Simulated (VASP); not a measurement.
Wanted: the native input for a VASP 6.6.1 run.

| Property | Result |
| --- | --- |
| Task | single point |
| Functional | LDA |
| Potentials or basis | VASP PAW LDA potentials, release 64 (K_sv, Sr_sv, S) |
| Cutoff | 400 eV |
| k mesh | 3 × 3 × 3 |
| Occupations | fermi-dirac, width 0.1 eV |
| Spin | collinear spin |
| Starting moments | [0.0, 0.0, 0.0, 0.0, 0.0, 0.0, 0.0, 0.0, 0.0, 0.1667, 0.1667, 0.1667, 0.1667, 0.1667, 0.1667, 0.0] μB |
| Dipole correction | no |
| Further INCAR settings | ALGO = Normal; EDIFF = 1e-06; NBANDS = 82 |

The structure of KSr7S8 (a cell with a defect) lies in POSCAR:

```
KSr7S8
1.0
    0.0000000000      6.0735820800      6.0735820800
    6.0735820800      0.0000000000      6.0735820800
    6.0735820800      6.0735820800      0.0000000000
K Sr S
1 7 8
Direct
    0.0000000000      0.0000000000      0.0000000000
    0.0000000000      0.0000000000      0.5000000000
    0.0000000000      0.5000000000      0.0000000000
    0.0000000000      0.5000000000      0.5000000000
    0.5000000000      0.0000000000      0.0000000000
    0.5000000000      0.0000000000      0.5000000000
    0.5000000000      0.5000000000      0.0000000000
    0.5000000000      0.5000000000      0.5000000000
    0.2500000000      0.2500000000      0.2500000000
    0.2500000000      0.2500000000      0.7500000000
    0.2500000000      0.7500000000      0.2500000000
    0.2500000000      0.7500000000      0.7500000000
    0.7500000000      0.2500000000      0.2500000000
    0.7500000000      0.2500000000      0.7500000000
    0.7500000000      0.7500000000      0.2500000000
    0.7500000000      0.7500000000      0.7500000000
```

One way to write it, as run:

INCAR

```
  PREC = Accurate
  ENCUT = 400
  EDIFF = 1E-6
  ISMEAR = -1
  SIGMA = 0.1
  LREAL = F
  LASPH = T
  NELM = 200
  ALGO = Normal
  ISIF = 2
  LWAVE = F
  LCHARG = F
  ISPIN = 2
  MAGMOM = 0 0 0 0 0 0 0 0 0 0.1667 0.1667 0.1667 0.1667 0.1667 0.1667 0
  LORBIT = 11
  NBANDS = 82
  GGA_COMPAT = F
```

KPOINTS

```
regular mesh
0
Gamma
  3 3 3
```

Potentials or basis: VASP PAW LDA potentials, release 64 (K_sv, Sr_sv, S).

The run is started by

```bash
$ cat potpaw_LDA.64/K_sv/POTCAR potpaw_LDA.64/Sr_sv/POTCAR potpaw_LDA.64/S/POTCAR > POTCAR
$ mpirun -np 1 vasp_std > vasp.out
```

Results of the run:

```
Pressure                                              : -3.4 GPa
Largest force                                         : 0.481 eV/Å
Net moment                                            : 0.00 μB per cell
Valence electrons inside the program's atomic spheres : K 7.59; Sr 7.97, 7.98; S 3.73, 3.72
```

Run time: 2.3 min on 1 thread of Intel(R) Xeon(R) 6975P-C (Granite Rapids) (shared host), peak memory 0.44 GiB.
